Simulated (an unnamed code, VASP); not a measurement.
# In16CO24 in VASP and in the unnamed code

```xyz
41
Lattice="-5.1443 5.1443 5.1443 5.1443 -5.1443 5.1443 5.1443 5.1443 -5.1443" Properties=species:S:1:pos:R:3 pbc="T T T"
In    5.1844    2.5183    0.2771
In    0.0337    2.6242    4.8072
In    2.5845   -2.5043    2.5831
In    2.5912    2.5864   -2.5327
In    0.3738    5.2139    2.5459
In    4.8310   -0.0663    2.3966
In    0.0944    7.9433    0.5382
In    5.0856   -2.5116    4.7381
In    2.5155    0.3125    5.2369
In    0.4324    0.0829    7.8309
In   -2.5207    2.6524    2.5001
In    2.1190    2.3355    2.2667
In    4.7415    5.1967   -2.5038
In    2.3870    5.0080   -0.2047
In   -2.4774    4.8424    5.0775
In    7.7343    0.3086   -0.0401
O     3.7769    1.5055    3.6846
O     1.6026    3.8886    3.9286
O     3.5465    6.4753   -1.1708
O     1.1354    1.6238    6.4031
O     3.5619    1.2790    1.0456
O    -1.0962    1.6533    1.1804
O     1.1612    1.0797    3.6572
O     3.9190    6.2882    3.5072
O    -1.1325    4.0796    3.4857
O    -1.1522    3.5614    6.3109
O     6.3129   -1.1022    3.4662
O     1.2634   -0.9621    1.6573
O     6.3036    1.6100   -1.2547
O     6.5211    3.6443    3.9408
O     3.5504   -1.1231    3.9914
O     3.5080    4.0387    6.4532
O     1.6041    6.4613    1.1336
O     6.3729    1.1545    1.5508
O     3.9384    3.6722   -0.9904
O     1.3892   -1.1824    6.2899
O     1.6023    1.3171   -1.0650
O    -1.1918    6.3486    1.5122
O     4.1145    3.4443    2.7283
O     1.1442    3.7194    1.0718
C     4.2417    2.7181    3.7848
```

Alike in both runs: functional PBE; k mesh 1 × 1 × 1; occupations fermi-dirac, width 0.01 eV; no spin polarisation.

The unnamed code relaxed the structure, and its values are those at the end. VASP's run is a single point on that final structure, the one shown.

```csv
,VASP,unnamed code
version,VASP 6.6.1,unnamed code
potentials or method,"VASP PAW PBE potentials, release 64 (In_d, O, C), cutoff 520 eV",plane-wave PAW DFT
valence electrons in the cell,356,356
```

```tsv
	VASP	unnamed code	unnamed code less VASP
rms of the force components (eV/Å)	0.047	0.003	-0.0437
```

With one functional, cell and mesh, what is left measures potentials, basis and numerics.

Cost of the runs:

- unnamed code: 47 s of wall time on 8 threads of an Arm Neoverse V1, started by `dft run input.yaml --threads 8 --pin off --max-ram 18841MiB --backend cpu --events-out ev --progress --plain --runs-dir out`.

Each time is that of a single run on a host shared with other jobs, which can slow it. The unnamed code's time covers its whole relaxation, of 27 steps. The unnamed code was a development build. These times show the scale of the cost.
